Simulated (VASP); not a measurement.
Here is a VASP 6.6.1 calculation.

File INCAR:

```
PREC = Accurate
ENCUT = 600
EDIFF = 1E-6
ISMEAR = 0
SIGMA = 0.01
LREAL = False
LASPH = True
NELM = 120
ALGO = Normal
ISIF = 2
LWAVE = False
LCHARG = False
GGA = PE
NBANDS = 25
GGA_COMPAT = False
```

KPOINTS

```
regular mesh
0
Gamma
  4 4 6
```

The input POSCAR:

```
SiO2
1.0
    4.2300000000      0.0000000000      0.0000000000
    0.0000000000      4.2300000000      0.0000000000
    0.0000000000      0.0000000000      2.6900000000
Si O
2 4
Direct
    0.0000000000      0.0000000000     -0.0185873606
    0.5000000000      0.5000000000      0.4814126394
    0.3070000000      0.3070000000      0.0163143328
    0.6930000000      0.6930000000      0.0163143328
    0.8070000000      0.1930000000      0.5163143328
    0.1930000000      0.8070000000      0.5163143328
```

Potentials or basis: VASP PAW PBE potentials, release 64 (Si, O).

Command:

```console
$ cat potpaw_PBE.64/Si/POTCAR potpaw_PBE.64/O/POTCAR > POTCAR
$ mpirun -np 1 vasp_std > vasp.out
```

(1) Predict the band gap on the k mesh.

(2) Estimate the largest force.

Results:

(1) 5.02 eV.

(2) 2.114 eV/Å.

Caveat: forces of over 1 eV/Å act on the atoms, so gaps and moduli don't describe the material at rest.

Timing: the PBE single point behind this (6 atoms in its input) took 18 s on one MPI rank of Intel Xeon 8481C. The host was shared, so the time is rough.
